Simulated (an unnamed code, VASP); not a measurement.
Two plane-wave programs on Sb

```xyz
2
Lattice="2.1456 1.2388 3.6587 -2.1456 1.2388 3.6587 0.0000 -2.4775 3.6587" Properties=species:S:1:pos:R:3 pbc="T T T"
Sb    0.0000    0.0000    2.5897
Sb    0.0000    0.0000    8.3865
```

Alike in both runs: task single point; functional LDA; k mesh 9 × 9 × 9; occupations methfessel-paxton of order 1, width 0.01 eV; no spin polarisation.

|  | VASP | unnamed code |
| --- | --- | --- |
| version | VASP 6.6.1 | unnamed code |
| potentials or method | VASP PAW LDA potentials, release 64 (Sb), cutoff 520 eV | plane waves (420 eV) with PAW, scalar-relativistic |
| valence electrons in the cell | 10 | 30 |

```csv
,VASP,unnamed code,unnamed code less VASP
pressure (GPa),0.4,0.1,-0.31
"traceless stress, the component that is largest in VASP (GPa)",-0.11,-0.05,+0.061
```

LDA's correlation is that of Perdew and Zunger in VASP and of Perdew and Wang (1992) in the unnamed code. VASP's potentials hold 10 valence electrons a cell and the unnamed code's 30, so a difference there can come from the potentials and not from the codes.

Neither program's run includes spin-orbit coupling.

Cost of the runs:

|  | VASP | unnamed code |
| --- | --- | --- |
| wall time | not given | 3.5 s |
| run on | 1 core | 2 threads |
| processor | Intel Xeon 6975P-C (Granite Rapids) | Intel Xeon Platinum 8259CL (Skylake/Cascade Lake) |
| launch command | `mpirun -np 1 vasp_std > vasp.out` | `dft run input.yaml --threads 2 --pin off --max-ram 5120MiB --backend cpu --events-out ev --progress --plain --runs-dir out` |

Each time is that of a single run on a shared host, so it is rough. A run may also have computed things that aren't shown. The unnamed code was a development build.
